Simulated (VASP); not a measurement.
A run of VASP 6.6.1:

File INCAR:

```
SYSTEM = Sc2PN
PREC = Accurate
ENCUT = 600
EDIFF = 1E-6
ISMEAR = 0
SIGMA = 0.5
LREAL = .False.
LASPH = .True.
NELM = 120
ALGO = Normal
ISIF = 2
LWAVE = .False.
LCHARG = .False.
GGA = PS
NBANDS = 24
GGA_COMPAT = .False.
```

KPOINTS

```
regular mesh
0
Gamma
  6 6 6
  0 0 0
```

File POSCAR:

```
Sc2PN
1.0
    1.7050827636      0.9844299925      5.8425785967
   -1.7050827636      0.9844299925      5.8425785967
    0.0000000000     -1.9688599853      5.8425785967
N P Sc
1 1 2
Direct
    1.0000000000      0.0000000000      0.0000000000
    0.5000000000      0.5000000000      0.5000000000
    0.2625543423      0.2625543423      0.2625543423
    0.7374456577      0.7374456577      0.7374456577
```

Potentials or basis: VASP PAW PBE potentials, release 64 (N, P, Sc_sv).

The run is started by

```bash
$ cat potpaw_PBE.64/N/POTCAR potpaw_PBE.64/P/POTCAR potpaw_PBE.64/Sc_sv/POTCAR > POTCAR
$ mpirun -np 1 vasp_std > vasp.out
```

Hardware: 1 thread of Intel Xeon 8481C (shared host).

Task: How long does it take, and how much memory?

Result: It took 2.5 min on 1 thread of Intel Xeon 8481C (shared host), peak memory 0.38 GiB. Counts: scf iterations 14, k points 32.
